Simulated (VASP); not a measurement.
# Ca2Ge3N (R-3m) in VASP: single point with PBE

Aim: the single point of Ca2Ge3N with PBE.

Program: VASP 6.6.1. These are calculated values, not measurements. Logs are shortened: lines on timing, memory, paths and dates and some standing lists are left out, and cuts for length are marked.

### Step 1. The cell of the first run

The structure is trigonal, space group R-3m (No. 166). The conventional cell has a = 5.494 Å, b = 5.494 Å, c = 13.497 Å, α = 90.00°, β = 90.00°, γ = 120.00°. Ca (site symmetry 3m) has 9 Ge at 3.22 to 3.24 Å and 3 N at 3.22 Å and 4 Ca at 3.35 to 3.37 Å within 4.2 Å. Ge (site symmetry 2/m) has 4 Ge at 2.75 Å and 2 N at 2.75 Å and 6 Ca at 3.22 to 3.24 Å within 3.6 Å. N (site symmetry -3m) has 6 Ge at 2.75 Å and 6 Ca at 3.22 Å within 3.6 Å.

The cell was generated, and may not be a known phase.

### Step 2. Single point, PBE

INCAR

```
SYSTEM = Ca2Ge3N
PREC = Accurate
ENCUT = 520
EDIFF = 1E-7
ISMEAR = 0
SIGMA = 0.1
LREAL = .FALSE.
LASPH = .TRUE.
NELM = 60
ALGO = Normal
ISIF = 2
LWAVE = .FALSE.
LCHARG = .FALSE.
GGA = PE
NBANDS = 42
```

KPOINTS

```
Automatic mesh
0
G
  6 6 6
  0 0 0
```

POSCAR

```
Ca2Ge3N
1.0
    2.7472406600      1.5861201300      4.4990845800
   -2.7472406600      1.5861201300      4.4990845800
    0.0000000000     -3.1722402600      4.4990845800
Ca Ge N
2 3 1
Direct
    0.1240085700      0.1240085700      0.1240085700
    0.8759914300      0.8759914300      0.8759914300
    0.5000000000      0.0000000000      0.5000000000
    0.0000000000      0.5000000000      0.5000000000
    0.5000000000      0.5000000000      0.0000000000
    0.5000000000      0.5000000000      0.5000000000
```

Potentials or basis: VASP PAW PBE potentials, release 64 (Ca_sv, Ge_d, N).

Run with:

```bash
cat potpaw_PBE.64/Ca_sv/POTCAR potpaw_PBE.64/Ge_d/POTCAR potpaw_PBE.64/N/POTCAR > POTCAR
mpirun -np 1 vasp_std > vasp.out
```

OUTCAR:

```text
SYSTEM = Ca2Ge3N
   PREC = Accurate
   ENCUT = 520
   EDIFF = 1E-7
   ISMEAR = 0
   LREAL = .FALSE.
   LASPH = .TRUE.
   NELM = 60
   ISIF = 2
   GGA = PE

 ion  position               nearest neighbor table
   1  0.124  0.124  0.124-
   2  0.876  0.876  0.876-
   3  0.500  0.000  0.500-   5 2.75   5 2.75   4 2.75   4 2.75
   4  0.000  0.500  0.500-   5 2.75   5 2.75   3 2.75   3 2.75
   5  0.500  0.500  0.000-   3 2.75   4 2.75   3 2.75   4 2.75
   6  0.500  0.500  0.500-

  LATTYP: Found a trigonal (rhomboedric) cell.
 ALAT       =     5.5049859554
 COS(alpha) =     0.5019063832

  Lattice vectors:

 A1 = (   2.7472406600,   1.5861201300,   4.4990845800)
 A2 = (  -2.7472406600,   1.5861201300,   4.4990845800)
 A3 = (   0.0000000000,  -3.1722402600,   4.4990845800)

Analysis of symmetry for initial positions (statically):
=====================================================================
 Subroutine PRICEL returns:
 Original cell was already a primitive cell.

 Routine SETGRP: Setting up the symmetry group for a
 trigonal (rhombohedral) supercell.

 Subroutine GETGRP returns: Found 12 space group operations
 (whereof 12 operations were pure point group operations)
 out of a pool of 12 trial point group operations.

The static configuration has the point symmetry D_3d.

Analysis of symmetry for dynamics (positions and initial velocities):
=====================================================================
 Subroutine PRICEL returns:
 Original cell was already a primitive cell.

 Routine SETGRP: Setting up the symmetry group for a
 trigonal (rhombohedral) supercell.

 Subroutine GETGRP returns: Found 12 space group operations
 (whereof 12 operations were pure point group operations)
 out of a pool of 12 trial point group operations.

The dynamic configuration has the point symmetry D_3d.

 Subroutine INISYM returns: Found 12 space group operations
 (whereof 12 operations are pure point group operations),
 and found     1 'primitive' translations

----------------------------------------------------------------------------------------

                                     Primitive cell

  volume of cell :     117.6273

  direct lattice vectors                    reciprocal lattice vectors
     2.747240660  1.586120130  4.499084580     0.182000801  0.105078212  0.074089146
    -2.747240660  1.586120130  4.499084580    -0.182000801  0.105078212  0.074089146
     0.000000000 -3.172240260  4.499084580     0.000000000 -0.210156423  0.074089146

  length of vectors
     5.504985955  5.504985955  5.504985951     0.222833847  0.222833847  0.222833848

  position of ions in fractional coordinates (direct lattice)
     0.124008570  0.124008570  0.124008570
     0.875991430  0.875991430  0.875991430
     0.500000000  1.000000000  0.500000000
     1.000000000  0.500000000  0.500000000
     0.500000000  0.500000000  1.000000000
     0.500000000  0.500000000  0.500000000

  ion indices of the primitive-cell ions
   primitive index   ion index
                 1           1
                 2           2
                 3           3
                 4           4
                 5           5
                 6           6

----------------------------------------------------------------------------------------

 KPOINTS: Automatic mesh

Automatic generation of k-mesh.
 Grid dimensions read from file:
 generate k-points for:    6    6    6

 Generating k-lattice:

  Cartesian coordinates                     Fractional coordinates (reciprocal lattice)
     0.030333467  0.017513035  0.012348191     0.166666667 -0.000000000 -0.000000000
    -0.030333467  0.017513035  0.012348191    -0.000000000  0.166666667 -0.000000000
     0.000000000 -0.035026071  0.012348191    -0.000000000 -0.000000000  0.166666667

  Length of vectors
     0.037138975  0.037138975  0.037138975

  Shift w.r.t. Gamma in fractional coordinates (k-lattice)
     0.000000000  0.000000000  0.000000000

 Subroutine IBZKPT returns following result:
 ===========================================

 Found     32 irreducible k-points:

 Following reciprocal coordinates:
            Coordinates               Weight
  0.000000  0.000000  0.000000      1.000000
  0.166667  0.000000  0.000000      6.000000
  0.333333  0.000000  0.000000      6.000000
  0.500000  0.000000  0.000000      3.000000
  0.166667  0.166667  0.000000      6.000000
  0.333333  0.166667  0.000000     12.000000
[... 16 lines left out ...]
  0.500000  0.500000  0.166667      6.000000
 -0.333333  0.500000  0.166667     12.000000
 [... further k-points ...]
   k-points           NKPTS =     32   k-points in BZ     NKDIM =     32   number of bands    NBANDS=     42
   number of dos      NEDOS =    301   number of ions     NIONS =      6
   total plane-waves  NPLWV =  74088
   dimension x,y,z NGX =    42 NGY =   42 NGZ =   42
   dimension x,y,z NGXF=    84 NGYF=   84 NGZF=   84
   ions per type =               2   3   1
   NGX,Y,Z   is equivalent  to a cutoff of  12.68, 12.68, 12.68 a.u.
   NGXF,Y,Z  is equivalent  to a cutoff of  25.37, 25.37, 25.37 a.u.
 SYSTEM =  Ca2Ge3N
   PREC   = accura    normal or accurate (medium, high low for compatibility)
   ISTART =      0    job   : 0-new  1-cont  2-samecut
   ICHARG =      2    charge: 1-file 2-atom 10-const
   ISPIN  =      1    spin polarized calculation?
   LNONCOLLINEAR =      F non collinear calculations
   LSORBIT =      F    spin-orbit coupling
   LASPH  =      T    aspherical Exc in radial PAW
   ENCUT  =  520.0 eV  38.22 Ry    6.18 a.u.  10.24 10.24 10.24*2*pi/ulx,y,z
   NELM   =     60;   NELMIN=  2; NELMDL= -5     # of ELM steps
   EDIFF  = 0.1E-06   stopping-criterion for ELM
   LREAL  =      F    real-space projection
   EDIFFG = 0.1E-05   stopping-criterion for IOM
   NSW    =      0    number of steps for IOM
   IBRION =     -1    ionic relax: 0-MD 1-quasi-New 2-CG
   NFREE  =      0    steps in history (QN), initial steepest desc. (CG)
   ISIF   =      2    stress and relaxation
   ISYM   =      2    0-nonsym 1-usesym 2-fastsym
   POTIM  = 0.5000    time-step for ionic-motion
   TEBEG  =    0.0;   TEEND  =   0.0 temperature during run
   PSTRESS=    0.0 pullay stress
   NELECT =      67.0000    total number of electrons
   NUPDOWN=      -1.0000    fix difference up-down
   EMIN   =  10.00;   EMAX   =-10.00  energy-range for DOS
   EFERMI =   0.00;   METHOD = LEGACY
   ISMEAR =     0;   SIGMA  =   0.10  broadening in eV -4-tet -1-fermi 0-gaus
   EFERMI_NEDOS =   21; number of points for ismear=-14 and -15
   IALGO  =     38    algorithm
   IMIX   =      4    mixing-type and parameters
     AMIX     =   0.40;   BMIX     =  1.00
     AMIX_MAG =   1.60;   BMIX_MAG =  1.00
  volume/ion in A,a.u.               =      19.60       132.30
  Fermi-wavevector in a.u.,A,eV,Ry     =   1.357054  2.564460 25.056418  1.841595
  Thomas-Fermi vector in A             =   2.484005
   LORBIT       =      0    0 simple, 1 ext, 2 COOP (PROOUT), +10 PAW based schemes
   GGA     = PE    functional components
   LHFCALC =     F    Hartree Fock is set to
   AEXX    =    0.0000 exact exchange contribution
   IVDW    =     0    specifies the selected vdW correction
   LEPSILON=     F    determine dielectric tensor
   LRPA    =     F    only Hartree local field effects (RPA)
 non-spin polarized calculation
 Gauss-broadening in eV      SIGMA  =   0.10
  energy-cutoff  :      520.00
  volume of cell :      117.63
 maximum number of plane-waves:      3180
 NGX is ok and might be reduce to    42

 number of electron      67.0000007 magnetization

 Free energy of the ion-electron system (eV)
  ---------------------------------------------------
  ext. energy  EPLUGINS =         0.00000000
  ---------------------------------------------------
  free energy    TOTEN  =       -25.03610814 eV

  energy without entropy =      -25.01708400  energy(sigma->0) =      -25.02659607

 E-fermi :   5.5485     XC(G=0): -10.3941

 val. band max:        5.5452069115   @ k =  -0.3333  -0.3333   0.1667
 cond. band min:       5.5602204607   @ k =  -0.3333   0.1667  -0.0000
 fundamental gap:      0.0150135492
 Fermi energy:         5.5484659121

 k-point     1 :       0.0000    0.0000    0.0000
  band No.  band energies     occupation
      1     -36.0663      2.00000
      2     -36.0038      2.00000
      3     -19.3422      2.00000
      4     -19.2924      2.00000
      5     -19.2924      2.00000
      6     -19.2584      2.00000
[... 34 lines left out ...]
     41       9.6178      0.00000
     42       9.6339      0.00000

 k-point     2 :       0.1667    0.0000    0.0000
  band No.  band energies     occupation
      1     -36.0632      2.00000
      2     -36.0068      2.00000
      3     -19.3324      2.00000
      4     -19.2891      2.00000
      5     -19.2794      2.00000
      6     -19.2535      2.00000
[... 34 lines left out ...]
     41       9.2210      0.00000
     42       9.4275      0.00000

 k-point     3 :       0.3333    0.0000    0.0000
  band No.  band energies     occupation
      1     -36.0559      2.00000
      2     -36.0141      2.00000
      3     -19.3137      2.00000
      4     -19.2738      2.00000
      5     -19.2448      2.00000
      6     -19.2413      2.00000
[... 34 lines left out ...]
     41       8.7058      0.00000
     42       8.8839      0.00000

 k-point     4 :       0.5000    0.0000    0.0000
  band No.  band energies     occupation
      1     -36.0511      2.00000
      2     -36.0189      2.00000
      3     -19.3069      2.00000
      4     -19.2473      2.00000
      5     -19.2298      2.00000
      6     -19.2284      2.00000
[... 844 lines left out ...]
     41       8.5335      0.00000
     42       8.5936      0.00000

 k-point    23 :       0.5000    0.5000    0.1667
  band No.  band energies     occupation
      1     -36.0421      2.00000
      2     -36.0279      2.00000
      3     -19.3136      2.00000
      4     -19.2738      2.00000
      5     -19.2446      2.00000
      6     -19.2405      2.00000
[... 34 lines left out ...]
     41       8.5121      0.00000
     42       8.8146      0.00000

 k-point    24 :      -0.3333    0.5000    0.1667
  band No.  band energies     occupation
      1     -36.0360      2.00000
      2     -36.0340      2.00000
      3     -19.2969      2.00000
      4     -19.2649      2.00000
      5     -19.2323      2.00000
      6     -19.2248      2.00000
[... 34 lines left out ...]
     41       8.3854      0.00000
     42       9.0150      0.00000

 [... further k-points ...]

------------------------ aborting loop because EDIFF is reached ----------------------------------------

  FORCE on cell =-STRESS in cart. coord.  units (eV):
  Direction    XX          YY          ZZ          XY          YZ          ZX
  --------------------------------------------------------------------------------------
  -------------------------------------------------------------------------------------
  Total       -0.3371352     -0.3371352     -2.1878974      0.0000000     -0.0000000     -0.0000000
  in kB       -4.5920484     -4.5920483    -29.8008975      0.0000000     -0.0000000     -0.0000000
  external PRESSURE =     -12.9949981 kB  Pullay stress =       0.0000000 kB

 VOLUME and BASIS-vectors are now :
 -----------------------------------------------------------------------------
  energy-cutoff  :      520.00
  volume of cell :      117.63
      direct lattice vectors                 reciprocal lattice vectors
     2.747240660  1.586120130  4.499084580     0.182000801  0.105078212  0.074089146
    -2.747240660  1.586120130  4.499084580    -0.182000801  0.105078212  0.074089146
     0.000000000 -3.172240260  4.499084580     0.000000000 -0.210156423  0.074089146

 POSITION                                       TOTAL-FORCE (eV/Angst)
 -----------------------------------------------------------------------------------
      0.00000      0.00000      1.67378         0.000000     -0.000000      0.124272
      0.00000      0.00000     11.82348         0.000000      0.000000     -0.124272
      1.37362     -0.79306      4.49908         0.000000      0.000000      0.000000
     -1.37362     -0.79306      4.49908        -0.000000      0.000000     -0.000000
      0.00000      1.58612      4.49908         0.000000      0.000000     -0.000000
      0.00000      0.00000      6.74863         0.000000      0.000000      0.000000
 -----------------------------------------------------------------------------------
    total drift:                                0.000000     -0.000000      0.000000

  FREE ENERGIE OF THE ION-ELECTRON SYSTEM (eV)
  ---------------------------------------------------
  free  energy   TOTEN  =       -25.0361081385 eV

  energy  without entropy=      -25.0170839995  energy(sigma->0) =      -25.02659607
```

It took 3.7 min on 1 thread of Intel Xeon (Emerald Rapids), shared host; peak memory 0.33 GiB.

Results:

- Free energy: -25.0361 eV
- Pressure: -1.3 GPa
- Largest force: 0.124 eV/Å
- Band gap on the k mesh: zero (an odd number of electrons rules out a gap without spin polarisation)

Forces in eV/Å, atoms in the order of the input:
```
Ca   0.000  0.000  0.124
Ca   0.000  0.000 -0.124
Ge   0.000  0.000  0.000
Ge   0.000  0.000  0.000
Ge   0.000  0.000  0.000
N    0.000  0.000  0.000
```

Caveat: an odd number of electrons without spin polarisation forces a metal; a magnetic or distorted state may lie lower.
